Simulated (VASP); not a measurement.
# InSb (F-43m) in VASP: single point with PBE

Aim: the single point of InSb with PBE.

Everything below comes from runs of VASP 6.6.1. Logs are shortened: lines on timing, memory, paths and dates and some standing lists are left out, and cuts for length are marked.

### Step 1. The cell of the first run

The structure is cubic, space group F-43m (No. 216). The conventional cell has a = 6.416 Å, b = 6.416 Å, c = 6.416 Å, α = 90.00°, β = 90.00°, γ = 90.00°. In (site symmetry -43m) has 4 Sb at 2.78 Å within 3.7 Å. Within 3.7 Å of Sb (site symmetry -43m) lie 4 In at 2.78 Å.

### Step 2. Single point, PBE

Contents of INCAR:

```
SYSTEM = InSb
  PREC = Accurate
  ENCUT = 500
  EDIFF = 1E-6
  ISMEAR = 1
  SIGMA = 0.034
  LREAL = .False.
  LASPH = .True.
  NELM = 120
  ALGO = Normal
  ISIF = 2
  LWAVE = .False.
  LCHARG = .True.
  GGA = PE
  LELF = .True.
  LVHAR = .True.
  NBANDS = 16
  GGA_COMPAT = .False.
```

Contents of KPOINTS:

```
regular mesh
0
Gamma
  7 7 7
  0 0 0
```

Contents of POSCAR:

```
InSb
1.0
    0.0000000000      3.2081810000      3.2081810000
    3.2081810000      0.0000000000      3.2081810000
    3.2081810000      3.2081810000      0.0000000000
In Sb
1 1
Direct
    0.0000000000      0.0000000000      0.0000000000
    0.2500000000      0.2500000000      0.2500000000
```

Potentials or basis: VASP PAW PBE potentials, release 64 (In_d, Sb).

Run with:

```bash
$ cat potpaw_PBE.64/In_d/POTCAR potpaw_PBE.64/Sb/POTCAR > POTCAR
$ mpirun -np 1 vasp_std > vasp.out
```

OUTCAR:

```text
SYSTEM = InSb
   PREC = Accurate
   ENCUT = 500
   EDIFF = 1E-6
   ISMEAR = 1
   LREAL = .False.
   LASPH = .True.
   NELM = 120
   ISIF = 2
   GGA = PE

 ion  position               nearest neighbor table
   1  0.000  0.000  0.000-   2 2.78   2 2.78   2 2.78   2 2.78
   2  0.250  0.250  0.250-   1 2.78   1 2.78   1 2.78   1 2.78

  LATTYP: Found a face centered cubic cell.
 ALAT       =     6.4163620000

  Lattice vectors:

 A1 = (   0.0000000000,   3.2081810000,   3.2081810000)
 A2 = (   3.2081810000,   0.0000000000,   3.2081810000)
 A3 = (   3.2081810000,   3.2081810000,   0.0000000000)

Analysis of symmetry for initial positions (statically):
=====================================================================
 Subroutine PRICEL returns:
 Original cell was already a primitive cell.

 Routine SETGRP: Setting up the symmetry group for a
 face centered cubic supercell.

 Subroutine GETGRP returns: Found 24 space group operations
 (whereof 24 operations were pure point group operations)
 out of a pool of 48 trial point group operations.

The static configuration has the point symmetry T_d .

Analysis of symmetry for dynamics (positions and initial velocities):
=====================================================================
 Subroutine PRICEL returns:
 Original cell was already a primitive cell.

 Routine SETGRP: Setting up the symmetry group for a
 face centered cubic supercell.

 Subroutine GETGRP returns: Found 24 space group operations
 (whereof 24 operations were pure point group operations)
 out of a pool of 48 trial point group operations.

The dynamic configuration has the point symmetry T_d .

 Subroutine INISYM returns: Found 24 space group operations
 (whereof 24 operations are pure point group operations),
 and found     1 'primitive' translations

----------------------------------------------------------------------------------------

                                     Primitive cell

  volume of cell :      66.0399

  direct lattice vectors                    reciprocal lattice vectors
     0.000000000  3.208181000  3.208181000    -0.155851556  0.155851556  0.155851556
     3.208181000  0.000000000  3.208181000     0.155851556 -0.155851556  0.155851556
     3.208181000  3.208181000  0.000000000     0.155851556  0.155851556 -0.155851556

  length of vectors
     4.537053081  4.537053081  4.537053081     0.269942813  0.269942813  0.269942813

  position of ions in fractional coordinates (direct lattice)
[... 74 lines left out ...]
   EDIFF  = 0.1E-05   stopping-criterion for ELM
   LREAL  =      F    real-space projection
   EDIFFG = 0.1E-04   stopping-criterion for IOM
   NSW    =      0    number of steps for IOM
   IBRION =     -1    ionic relax: 0-MD 1-quasi-New 2-CG
   NFREE  =      0    steps in history (QN), initial steepest desc. (CG)
   ISIF   =      2    stress and relaxation
   ISYM   =      2    0-nonsym 1-usesym 2-fastsym
   POTIM  = 0.5000    time-step for ionic-motion
   TEBEG  =    0.0;   TEEND  =   0.0 temperature during run
   PSTRESS=    0.0 pullay stress
   NELECT =      18.0000    total number of electrons
   NUPDOWN=      -1.0000    fix difference up-down
   EMIN   =  10.00;   EMAX   =-10.00  energy-range for DOS
   EFERMI =   0.00;   METHOD = LEGACY
   ISMEAR =     1;   SIGMA  =   0.03  broadening in eV -4-tet -1-fermi 0-gaus
   EFERMI_NEDOS =   21; number of points for ismear=-14 and -15
   IALGO  =     38    algorithm
   IMIX   =      4    mixing-type and parameters
     AMIX     =   0.40;   BMIX     =  1.00
     AMIX_MAG =   1.60;   BMIX_MAG =  1.00
  volume/ion in A,a.u.               =      33.02       222.83
  Fermi-wavevector in a.u.,A,eV,Ry     =   1.061443  2.005837 15.329166  1.126662
  Thomas-Fermi vector in A             =   2.196860
   LORBIT       =      0    0 simple, 1 ext, 2 COOP (PROOUT), +10 PAW based schemes
   GGA     = PE    functional components
   LHFCALC =     F    Hartree Fock is set to
   AEXX    =    0.0000 exact exchange contribution
   IVDW    =     0    specifies the selected vdW correction
   LEPSILON=     F    determine dielectric tensor
   LRPA    =     F    only Hartree local field effects (RPA)
 non-spin polarized calculation
 Methfessel and Paxton  Order N= 1 SIGMA  =   0.03
  energy-cutoff  :      500.00
  volume of cell :       66.04
 maximum number of plane-waves:      1691
 NGX is ok and might be reduce to    36

 number of electron      18.0000001 magnetization

 Free energy of the ion-electron system (eV)
  ---------------------------------------------------
  ext. energy  EPLUGINS =         0.00000000
  ---------------------------------------------------
  free energy    TOTEN  =        -6.84899379 eV

  energy without entropy =       -6.84892487  energy(sigma->0) =       -6.84897082

 E-fermi :   5.4306     XC(G=0):  -8.8095

 val. band max:        5.4236385266   @ k =   0.0000   0.0000   0.0000
 cond. band min:       6.0429661792   @ k =   0.4286   0.0000   0.0000
 fundamental gap:      0.6193276526
 Fermi energy:         5.4305611389

 k-point     1 :       0.0000    0.0000    0.0000
  band No.  band energies     occupation
      1      -9.2520      2.00000
      2      -9.2520      2.00000
      3      -9.2520      2.00000
      4      -9.1584      2.00000
      5      -9.1584      2.00000
      6      -5.4846      2.00000
[... 357 lines left out ...]
      3      -9.2082      2.00000
      4      -9.1687      2.00000
      5      -9.1559      2.00000
      6      -3.4227      2.00000
[... 8 lines left out ...]
     15      14.6056      0.00000
     16      16.4922      0.00000

------------------------ aborting loop because EDIFF is reached ----------------------------------------

  FORCE on cell =-STRESS in cart. coord.  units (eV):
  Direction    XX          YY          ZZ          XY          YZ          ZX
  --------------------------------------------------------------------------------------
  -------------------------------------------------------------------------------------
  Total        1.9523001      1.9523001      1.9523001     -0.0000000      0.0000000      0.0000000
  in kB       47.3642391     47.3642391     47.3642391     -0.0000000      0.0000000      0.0000000
  external PRESSURE =      47.3642391 kB  Pullay stress =       0.0000000 kB

 VOLUME and BASIS-vectors are now :
 -----------------------------------------------------------------------------
  energy-cutoff  :      500.00
  volume of cell :       66.04
      direct lattice vectors                 reciprocal lattice vectors
     0.000000000  3.208181000  3.208181000    -0.155851556  0.155851556  0.155851556
     3.208181000  0.000000000  3.208181000     0.155851556 -0.155851556  0.155851556
     3.208181000  3.208181000  0.000000000     0.155851556  0.155851556 -0.155851556

 POSITION                                       TOTAL-FORCE (eV/Angst)
 -----------------------------------------------------------------------------------
      0.00000      0.00000      0.00000         0.000000      0.000000      0.000000
      1.60409      1.60409      1.60409        -0.000000     -0.000000     -0.000000
 -----------------------------------------------------------------------------------
    total drift:                               -0.000000     -0.000000     -0.000000

  FREE ENERGIE OF THE ION-ELECTRON SYSTEM (eV)
  ---------------------------------------------------
  free  energy   TOTEN  =        -6.8489937894 eV

  energy  without entropy=       -6.8489248667  energy(sigma->0) =       -6.84897082
```

It took 24 s on 1 thread of Intel Xeon (Emerald Rapids), shared host; peak memory 0.21 GiB.

Results:

```
Free energy            : -6.8490 eV
Pressure               : 4.7 GPa
Band gap on the k mesh : zero (filled and empty bands touch)
```

Levels at points of the mesh, in eV from the Fermi level:
```
           k point  band 7  band 8  band 9  band 10  band 11  band 12
(0.00, 0.00, 0.00)   -0.03   -0.01   -0.01    -0.01     2.95     2.95
```

Caveat: the cell stands under pressure; semilocal functionals underestimate gaps, and a narrow one can read as zero; spin-orbit coupling is left out, which moves the levels of the heavy elements.

The gap in the log of VASP goes by the Fermi energy; the results here count the filled bands.